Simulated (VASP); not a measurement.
# Si4Cl (Cmmm) in VASP: single point with PBE

Aim: the single point of Si4Cl with PBE.

All numbers are computed with VASP 6.6.1; they aren't measurements. Logs are shortened: lines on timing, memory, paths and dates and some standing lists are left out, and cuts for length are marked.

### 1 The cell of the first run

Symmetry: Cmmm, No. 65, orthorhombic system. The conventional cell has a = 8.114 Å, b = 13.539 Å, c = 2.733 Å, α = 90.00°, β = 90.00°, γ = 90.00°. Within 3.1 Å of Si (site symmetry m2m) lie 4 Si at 2.35 to 2.73 Å and 2 Cl at 2.58 Å. Si (site symmetry 2/m) has 4 Si at 2.35 to 2.73 Å within 3.1 Å. Cl (site symmetry mmm) has 4 Si at 2.58 Å and 2 Cl at 2.73 Å within 3.4 Å.

The cell was generated, and may not be a known phase.

### 2 Single point, PBE

File INCAR:

```
PREC = Accurate ; ENCUT = 500
EDIFF = 1E-6 ; ISMEAR = 0
SIGMA = 0.2 ; LREAL = F
LASPH = T ; NELM = 120
ALGO = Normal ; ISIF = 2
LWAVE = F ; LCHARG = F
GGA = PE ; NBANDS = 20
GGA_COMPAT = F
```

File KPOINTS:

```
Automatic mesh
0
Gamma
  3 3 6
```

File POSCAR:

```
Si4Cl
1.0
    4.0572274503     -6.7695201920      0.0000000000
    4.0572274503      6.7695201920      0.0000000000
    0.0000000000      0.0000000000      2.7332036575
Si Cl
4 1
Direct
    0.3381307648      0.6618692352      0.5000000000
    0.6618692352      0.3381307648      0.5000000000
    0.0000000000      0.5000000000      0.5000000000
    0.5000000000      0.0000000000      0.5000000000
    0.5000000000      0.5000000000      0.0000000000
```

Potentials or basis: VASP PAW PBE potentials, release 64 (Si, Cl).

Started as:

```console
$ cat potpaw_PBE.64/Si/POTCAR potpaw_PBE.64/Cl/POTCAR > POTCAR
$ mpirun -np 1 vasp_std > vasp.out
```

OUTCAR:

```text
PREC = Accurate
   ENCUT = 500
   EDIFF = 1E-6
   ISMEAR = 0
   LREAL = F
   LASPH = T
   NELM = 120
   ISIF = 2
   GGA = PE

 ion  position               nearest neighbor table
   1  0.338  0.662  0.500-   3 2.35   4 2.35   5 2.58   5 2.58
   2  0.662  0.338  0.500-   3 2.35   4 2.35   5 2.58   5 2.58
   3  0.000  0.500  0.500-   1 2.35   2 2.35
   4  0.500  0.000  0.500-   1 2.35   2 2.35
   5  0.500  0.500  0.000-   1 2.58   2 2.58   1 2.58   2 2.58

  LATTYP: Found a base centered orthorhombic cell.
 ALAT       =     8.1144549006
 B/A-ratio  =     1.6685089202
 C/A-ratio  =     0.3368314558

  Lattice vectors:

 A1 = (   4.0572274503,  -6.7695201920,   0.0000000000)
 A2 = (   4.0572274503,   6.7695201920,   0.0000000000)
 A3 = (   0.0000000000,   0.0000000000,   2.7332036575)

Analysis of symmetry for initial positions (statically):
=====================================================================
 Subroutine PRICEL returns:
 Original cell was already a primitive cell.

 Routine SETGRP: Setting up the symmetry group for a
 base centered orthorhombic supercell.

 Subroutine GETGRP returns: Found  8 space group operations
 (whereof  8 operations were pure point group operations)
 out of a pool of  8 trial point group operations.

The static configuration has the point symmetry D_2h.

Analysis of symmetry for dynamics (positions and initial velocities):
=====================================================================
 Subroutine PRICEL returns:
 Original cell was already a primitive cell.

 Routine SETGRP: Setting up the symmetry group for a
 base centered orthorhombic supercell.

 Subroutine GETGRP returns: Found  8 space group operations
 (whereof  8 operations were pure point group operations)
 out of a pool of  8 trial point group operations.

The dynamic configuration has the point symmetry D_2h.

 Subroutine INISYM returns: Found  8 space group operations
 (whereof  8 operations are pure point group operations),
 and found     1 'primitive' translations

----------------------------------------------------------------------------------------

                                     Primitive cell

  volume of cell :     150.1375

  direct lattice vectors                    reciprocal lattice vectors
     4.057227450 -6.769520192  0.000000000     0.123236867 -0.073860478  0.000000000
[... 83 lines left out ...]
   EDIFF  = 0.1E-05   stopping-criterion for ELM
   LREAL  =      F    real-space projection
   EDIFFG = 0.1E-04   stopping-criterion for IOM
   NSW    =      0    number of steps for IOM
   IBRION =     -1    ionic relax: 0-MD 1-quasi-New 2-CG
   NFREE  =      0    steps in history (QN), initial steepest desc. (CG)
   ISIF   =      2    stress and relaxation
   ISYM   =      2    0-nonsym 1-usesym 2-fastsym
   POTIM  = 0.5000    time-step for ionic-motion
   TEBEG  =    0.0;   TEEND  =   0.0 temperature during run
   PSTRESS=    0.0 pullay stress
   NELECT =      23.0000    total number of electrons
   NUPDOWN=      -1.0000    fix difference up-down
   EMIN   =  10.00;   EMAX   =-10.00  energy-range for DOS
   EFERMI =   0.00;   METHOD = LEGACY
   ISMEAR =     0;   SIGMA  =   0.20  broadening in eV -4-tet -1-fermi 0-gaus
   EFERMI_NEDOS =   21; number of points for ismear=-14 and -15
   IALGO  =     38    algorithm
   IMIX   =      4    mixing-type and parameters
     AMIX     =   0.40;   BMIX     =  1.00
     AMIX_MAG =   1.60;   BMIX_MAG =  1.00
  volume/ion in A,a.u.               =      30.03       202.64
  Fermi-wavevector in a.u.,A,eV,Ry     =   0.875967  1.655337 10.439995  0.767318
  Thomas-Fermi vector in A             =   1.995711
   LORBIT       =      0    0 simple, 1 ext, 2 COOP (PROOUT), +10 PAW based schemes
   GGA     = PE    functional components
   LHFCALC =     F    Hartree Fock is set to
   AEXX    =    0.0000 exact exchange contribution
   IVDW    =     0    specifies the selected vdW correction
   LEPSILON=     F    determine dielectric tensor
   LRPA    =     F    only Hartree local field effects (RPA)
 non-spin polarized calculation
 Gauss-broadening in eV      SIGMA  =   0.20
  energy-cutoff  :      500.00
  volume of cell :      150.14
 maximum number of plane-waves:      3866
 NGX is ok and might be reduce to    60

 number of electron      23.0000000 magnetization

 Free energy of the ion-electron system (eV)
  ---------------------------------------------------
  ext. energy  EPLUGINS =         0.00000000
  ---------------------------------------------------
  free energy    TOTEN  =       -20.01343859 eV

  energy without entropy =      -19.96401374  energy(sigma->0) =      -19.98872617

 E-fermi :   2.1406     XC(G=0):  -7.2634

 val. band max:        2.1188865692   @ k =   0.3333   0.3333   0.1667
 cond. band min:       2.1634732645   @ k =   0.3333   0.0000   0.5000
 fundamental gap:      0.0445866952
 Fermi energy:         2.1406266672

 k-point     1 :       0.0000    0.0000    0.0000
  band No.  band energies     occupation
      1     -14.9813      2.00000
      2      -8.6691      2.00000
      3      -8.1138      2.00000
      4      -6.7581      2.00000
      5      -3.7362      2.00000
      6      -3.1398      2.00000
[... 357 lines left out ...]
     19       6.3800      0.00000
     20       6.6071      0.00000

------------------------ aborting loop because EDIFF is reached ----------------------------------------

  FORCE on cell =-STRESS in cart. coord.  units (eV):
  Direction    XX          YY          ZZ          XY          YZ          ZX
  --------------------------------------------------------------------------------------
  -------------------------------------------------------------------------------------
  Total       -0.7625369      0.2546932      0.0433628      0.0000000      0.0000000      0.0000000
  in kB       -8.1373352      2.7179329      0.4627421      0.0000000      0.0000000      0.0000000
  external PRESSURE =      -1.6522201 kB  Pullay stress =       0.0000000 kB

 VOLUME and BASIS-vectors are now :
 -----------------------------------------------------------------------------
  energy-cutoff  :      500.00
  volume of cell :      150.14
      direct lattice vectors                 reciprocal lattice vectors
     4.057227450 -6.769520192  0.000000000     0.123236867 -0.073860478  0.000000000
     4.057227450  6.769520192  0.000000000     0.123236867  0.073860478  0.000000000
     0.000000000  0.000000000  2.733203657     0.000000000  0.000000000  0.365871016

 POSITION                                       TOTAL-FORCE (eV/Angst)
 -----------------------------------------------------------------------------------
      4.05723      2.19155      1.36660         0.000000      0.058301      0.000000
      4.05723     -2.19155      1.36660         0.000000     -0.058301     -0.000000
      2.02861      3.38476      1.36660        -0.000000      0.000000     -0.000000
      2.02861     -3.38476      1.36660        -0.000000      0.000000     -0.000000
      4.05723      0.00000      0.00000         0.000000      0.000000     -0.000000
 -----------------------------------------------------------------------------------
    total drift:                                0.000000     -0.000000     -0.000000

  FREE ENERGIE OF THE ION-ELECTRON SYSTEM (eV)
  ---------------------------------------------------
  free  energy   TOTEN  =       -20.0134385887 eV

  energy  without entropy=      -19.9640137439  energy(sigma->0) =      -19.98872617
```

Run time: 45 s. Hardware: 1 thread of Intel Xeon 8481C, shared host; peak memory 0.25 GiB.

What came out:

| Property | Result |
| --- | --- |
| Free energy | -20.0134 eV |
| Pressure | -0.2 GPa |
| Largest force | 0.058 eV/Å |
| Band gap on the k mesh | zero (an odd number of electrons rules out a gap without spin polarisation) |

Forces in eV/Å, atoms in the order of the input:
```
Si   0.000  0.058  0.000
Si   0.000 -0.058  0.000
Si   0.000  0.000  0.000
Si   0.000  0.000  0.000
Cl   0.000  0.000  0.000
```

Stress tensor (GPa, compression positive):
```
-0.81  0.00  0.00
 0.00  0.27  0.00
 0.00  0.00  0.05
```

Levels at points of the mesh, in eV from the Fermi level:
```csv
k point,band 9,band 10,band 11,band 12,band 13,band 14,band 15,band 16
"(0.00, 0.00, 0.00)",-1.66,-0.99,-0.15,0.57,1.19,3.19,3.47,5.80
"(0.00, 0.00, 0.50)",-2.84,-1.80,-1.23,-0.55,0.09,0.52,2.41,2.57
```

Caveat: the k points lie up to 0.38 Å⁻¹ apart, too coarse for converged energies and pressures of a metal; an odd number of electrons without spin polarisation forces a metal; a magnetic or distorted state may lie lower.

The gap in the log of VASP goes by the Fermi energy; the results here count the filled bands.